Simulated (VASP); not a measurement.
# FeBiO3 (R3c) in VASP: further runs, part 2 of 2

VASP 6.6.1. The steps go on from the part before.

## Step 3: Single point, PBE+U, collinear spin, antiferromagnetic start

File INCAR:

```
SYSTEM = FeBiO3
  ALGO = Normal
  EDIFF = 1E-6
  ENCUT = 600
  GGA = PE
  GGA_COMPAT = .FALSE.
  ISIF = 2
  ISMEAR = 0
  ISPIN = 2
  LASPH = .TRUE.
  LCHARG = .FALSE.
  LDAU = .TRUE.
  LDAUJ = 0 0 0
  LDAUL = 2 -1 -1
  LDAUPRINT = 1
  LDAUTYPE = 2
  LDAUU = 4 0 0
  LMAXMIX = 4
  LORBIT = 11
  LREAL = .FALSE.
  LWAVE = .FALSE.
  MAGMOM = 4.2 -4.2 0 0 0 0 0 0 0 0
  NBANDS = 56
  NELM = 200
  PREC = Accurate
  SIGMA = 0.05
```

File KPOINTS:

```
k-points
0
G
  4 4 4
  0 0 0
```

File POSCAR:

```
FeBiO3
1.0
    2.8188698751      1.6274752813      4.7095957644
   -2.8188698751      1.6274752813      4.7095957644
    0.0000000000     -3.2549505623      4.7095957645
Fe Bi O
2 2 6
Direct
    0.2221369223      0.2221369223      0.2221369223
    0.7221369188      0.7221369188      0.7221369188
    0.0017630073      0.0017630073      0.0017630073
    0.5017630353      0.5017630353      0.5017630353
    0.3899566306      0.5345630244      0.9356805258
    0.9356805258      0.3899566306      0.5345630244
    0.5345630244      0.9356805258      0.3899566306
    0.4356806215      0.0345628851      0.8899564291
    0.0345628851      0.8899564291      0.4356806215
    0.8899564291      0.4356806215      0.0345628851
```

Potentials or basis: VASP PAW PBE potentials, release 64 (Fe, Bi_d, O).

Run with:

```console
cat potpaw_PBE.64/Fe/POTCAR potpaw_PBE.64/Bi_d/POTCAR potpaw_PBE.64/O/POTCAR > POTCAR
mpirun -np 1 vasp_std > vasp.out
```

OUTCAR:

```text
SYSTEM = FeBiO3
   EDIFF = 1E-6
   ENCUT = 600
   GGA = PE
   ISIF = 2
   ISMEAR = 0
   ISPIN = 2
   LASPH = .TRUE.
   LORBIT = 11
   LREAL = .FALSE.
   NELM = 200
   PREC = Accurate

 ion  position               nearest neighbor table
   1  0.222  0.222  0.222-   6 1.98   7 1.98   5 1.98   8 2.15  10 2.15   9 2.15   3 3.11   4 3.34
                             4 3.34   4 3.34
   2  0.722  0.722  0.722-  10 1.98   8 1.98   9 1.98   7 2.15   6 2.15   5 2.15   4 3.11   3 3.34
                             3 3.34   3 3.34
   3  0.002  0.002  0.002-   9 2.31  10 2.31   8 2.31   5 2.51   6 2.51   7 2.51   1 3.11   2 3.34
                             2 3.34   2 3.34
   4  0.502  0.502  0.502-   5 2.31   6 2.31   7 2.31   9 2.51  10 2.51   8 2.51   2 3.11   1 3.34
                             1 3.34   1 3.34
   5  0.390  0.535  0.936-   1 1.98   2 2.15   4 2.31   3 2.51
   6  0.936  0.390  0.535-   1 1.98   2 2.15   4 2.31   3 2.51
   7  0.535  0.936  0.390-   1 1.98   2 2.15   4 2.31   3 2.51
   8  0.436  0.035  0.890-   2 1.98   1 2.15   3 2.31   4 2.51
   9  0.035  0.890  0.436-   2 1.98   1 2.15   3 2.31   4 2.51
  10  0.890  0.436  0.035-   2 1.98   1 2.15   3 2.31   4 2.51

  LATTYP: Found a trigonal (rhomboedric) cell.
 ALAT       =     5.7249450153
 COS(alpha) =     0.5151164924

  Lattice vectors:

 A1 = (   2.8188698751,   1.6274752813,   4.7095957644)
 A2 = (  -2.8188698751,   1.6274752813,   4.7095957644)
 A3 = (   0.0000000000,  -3.2549505623,   4.7095957645)

Analysis of symmetry for initial positions (statically):
=====================================================================
 Subroutine PRICEL returns:
 Original cell was already a primitive cell.

 Routine SETGRP: Setting up the symmetry group for a
 trigonal (rhombohedral) supercell.

 Subroutine GETGRP returns: Found  6 space group operations
 (whereof  3 operations were pure point group operations)
 out of a pool of 12 trial point group operations.

The static configuration has the point symmetry C_3 .
 The point group associated with its full space group is C_3v.

Analysis of symmetry for dynamics (positions and initial velocities):
=====================================================================
 Subroutine PRICEL returns:
 Original cell was already a primitive cell.

 Routine SETGRP: Setting up the symmetry group for a
 trigonal (rhombohedral) supercell.

 Subroutine GETGRP returns: Found  6 space group operations
 (whereof  3 operations were pure point group operations)
 out of a pool of 12 trial point group operations.

The dynamic configuration has the point symmetry C_3 .
 The point group associated with its full space group is C_3v.

Analysis of structural, dynamic, and magnetic symmetry:
=====================================================================
 Subroutine PRICEL returns:
 Original cell was already a primitive cell.

 Routine SETGRP: Setting up the symmetry group for a
 trigonal (rhombohedral) supercell.

 Subroutine GETGRP returns: Found  6 space group operations
 (whereof  3 operations were pure point group operations)
 out of a pool of 12 trial point group operations.

The overall configuration has the point symmetry C_3 .
[... 209 lines left out ...]
  o =  0.9766  v =  0.0000  0.0000  0.0000  0.0000  0.0000  0.0000 -0.0000  1.0000 -0.0000 -0.0000      0.0000  0.0000  0.0000  0.0000  0.0000  0.0000  0.0000  0.0000  0.0000  0.0000
  o =  0.9768  v =  0.0000  0.0000  0.0000  0.0000  0.0000  0.2141 -0.5733 -0.0000 -0.2325 -0.7560      0.0000  0.0000  0.0000  0.0000  0.0000  0.0000  0.0000  0.0000  0.0000  0.0000
  o =  0.9768  v =  0.0000  0.0000  0.0000  0.0000  0.0000  0.7560 -0.2325 -0.0000  0.5733  0.2141      0.0000  0.0000  0.0000  0.0000  0.0000  0.0000  0.0000  0.0000  0.0000  0.0000
  o =  1.0274  v =  0.0000  0.0000  0.0000  0.0000  0.0000 -0.5709 -0.2065  0.0000  0.7581 -0.2382      0.0000  0.0000  0.0000  0.0000  0.0000  0.0000  0.0000  0.0000  0.0000  0.0000
  o =  1.0274  v =  0.0000  0.0000  0.0000  0.0000  0.0000  0.2382  0.7581 -0.0000  0.2065 -0.5709      0.0000  0.0000  0.0000  0.0000  0.0000  0.0000  0.0000  0.0000  0.0000  0.0000

 number of electron      82.0000001 magnetization       0.0000000

 Free energy of the ion-electron system (eV)
  ---------------------------------------------------
  ext. energy  EPLUGINS =         0.00000000
  ---------------------------------------------------
  free energy    TOTEN  =       -62.99172783 eV

  energy without entropy =      -62.99172783  energy(sigma->0) =      -62.99172783

 E-fermi :   5.3861     XC(G=0): -11.1080

 val. band max:        5.0618220128   @ k =   0.2500   0.2500   0.0000
 cond. band min:       7.2844580288   @ k =   0.5000   0.5000   0.5000
 fundamental gap:      2.2226360160
 Fermi energy:         5.3861125037

 spin component 1

 k-point     1 :       0.0000    0.0000    0.0000
  band No.  band energies     occupation
      1     -16.9708      1.00000
      2     -16.9708      1.00000
      3     -16.8892      1.00000
      4     -16.8892      1.00000
      5     -16.8807      1.00000
      6     -16.8535      1.00000
[... 717 lines left out ...]
     52      10.7122      0.00000
     53      14.6447      0.00000
 Fermi energy:         5.3861125037

 spin component 2

 k-point     1 :       0.0000    0.0000    0.0000
  band No.  band energies     occupation
      1     -16.9708      1.00000
      2     -16.9708      1.00000
      3     -16.8892      1.00000
      4     -16.8892      1.00000
      5     -16.8807      1.00000
      6     -16.8535      1.00000
[... 717 lines left out ...]
     52      10.7122      0.00000
     53      14.6447      0.00000
 [bands above 53 left out]

------------------------ aborting loop because EDIFF is reached ----------------------------------------

  FORCE on cell =-STRESS in cart. coord.  units (eV):
  Direction    XX          YY          ZZ          XY          YZ          ZX
  --------------------------------------------------------------------------------------
  -------------------------------------------------------------------------------------
  Total       -1.2839748     -1.2839748     -1.0960655      0.0000000      0.0000000      0.0000000
  in kB      -15.8687516    -15.8687516    -13.5463656      0.0000000      0.0000000      0.0000000
  external PRESSURE =     -15.0946229 kB  Pullay stress =       0.0000000 kB

 VOLUME and BASIS-vectors are now :
 -----------------------------------------------------------------------------
  energy-cutoff  :      600.00
  volume of cell :      129.64
      direct lattice vectors                 reciprocal lattice vectors
     2.818869875  1.627475281  4.709595764     0.177376049  0.102408109  0.070777483
    -2.818869875  1.627475281  4.709595764    -0.177376049  0.102408109  0.070777483
     0.000000000 -3.254950562  4.709595765     0.000000000 -0.204816219  0.070777483

 POSITION                                       TOTAL-FORCE (eV/Angst)
 -----------------------------------------------------------------------------------
      0.00000      0.00000      3.13853         0.000000     -0.000000     -0.053491
      0.00000      0.00000     10.20292         0.000000     -0.000000     -0.053491
      0.00000      0.00000      0.02491         0.000000     -0.000000     -0.041233
      0.00000      0.00000      7.08930         0.000000     -0.000000     -0.041233
     -0.40763     -1.54096      8.76079         0.045722     -0.083369      0.031575
      1.53832      0.41747      8.76079         0.049339      0.081281      0.031575
     -1.13070      1.12350      8.76079        -0.095061      0.002088      0.031575
      1.13070     -2.13145      6.40599         0.095061      0.002088      0.031575
     -2.41124      0.08651      6.40599        -0.045722     -0.083369      0.031575
      1.28054      2.04494      6.40599        -0.049339      0.081281      0.031575
 -----------------------------------------------------------------------------------
    total drift:                                0.000012      0.000000     -0.000180

  FREE ENERGIE OF THE ION-ELECTRON SYSTEM (eV)
  ---------------------------------------------------
  free  energy   TOTEN  =       -62.9917278263 eV

  energy  without entropy=      -62.9917278263  energy(sigma->0) =      -62.99172783

 total charge

# of ion       s       p       d       tot
------------------------------------------
    1        0.361   0.497   5.808   6.666
    2        0.361   0.497   5.808   6.666
    3        1.650   0.846  10.018  12.514
    4        1.650   0.846  10.018  12.514
    5        1.568   3.415   0.000   4.983
    6        1.568   3.415   0.000   4.983
    7        1.568   3.415   0.000   4.983
    8        1.568   3.415   0.000   4.983
    9        1.568   3.415   0.000   4.983
   10        1.568   3.415   0.000   4.983
--------------------------------------------------
tot         13.428  23.174  31.653  68.255

 magnetization (x)

# of ion       s       p       d       tot
------------------------------------------
    1        0.011   0.015   4.134   4.160
    2       -0.011  -0.015  -4.134  -4.160
    3        0.001  -0.004   0.000  -0.002
    4       -0.001   0.004  -0.000   0.002
    5        0.001   0.048   0.000   0.049
    6        0.001   0.048   0.000   0.049
    7        0.001   0.048   0.000   0.049
    8       -0.001  -0.048   0.000  -0.049
    9       -0.001  -0.048   0.000  -0.049
   10       -0.001  -0.048   0.000  -0.049
--------------------------------------------------
tot          0.000   0.000   0.000   0.000
```

It took 9.8 min on 1 thread of Intel Xeon 8259CL, shared host; peak memory 0.51 GiB.

Results:

```yaml
Free_energy: -62.9917 eV
Pressure: -1.5 GPa
Largest_force: 0.100 eV/Å
Band_gap_on_the_k_mesh: 2.22 eV (least direct gap 2.24 eV)
Net_moment: 0.00 μB per cell
Site_moments: Fe +4.16, -4.16; Bi -0.00, +0.00; O +0.05, -0.05 (each value once) μB
Valence_electrons_inside_the_program's_atomic_spheres: Fe 6.67; Bi 12.51; O 4.98
```

Forces in eV/Å, atoms in the order of the input:
```
Fe   0.000  0.000 -0.053
Fe   0.000  0.000 -0.053
Bi   0.000  0.000 -0.041
Bi   0.000  0.000 -0.041
O    0.046 -0.083  0.032
O    0.049  0.081  0.032
O   -0.095  0.002  0.032
O    0.095  0.002  0.032
O   -0.046 -0.083  0.032
O   -0.049  0.081  0.032
```

Eigenvalues of the final occupation matrices:
| site | spin | trace | eigenvalues |
| --- | --- | --- | --- |
| site 1 d | 1 | 4.98 | 0.98 0.98 0.98 1.03 1.03 |
| site 1 d | 2 | 0.85 | 0.09 0.09 0.09 0.28 0.28 |
| site 2 d | 1 | 0.85 | 0.09 0.09 0.09 0.28 0.28 |
| site 2 d | 2 | 4.98 | 0.98 0.98 0.98 1.03 1.03 |

Caveat: spin-orbit coupling is left out, which moves the levels of the heavy elements.
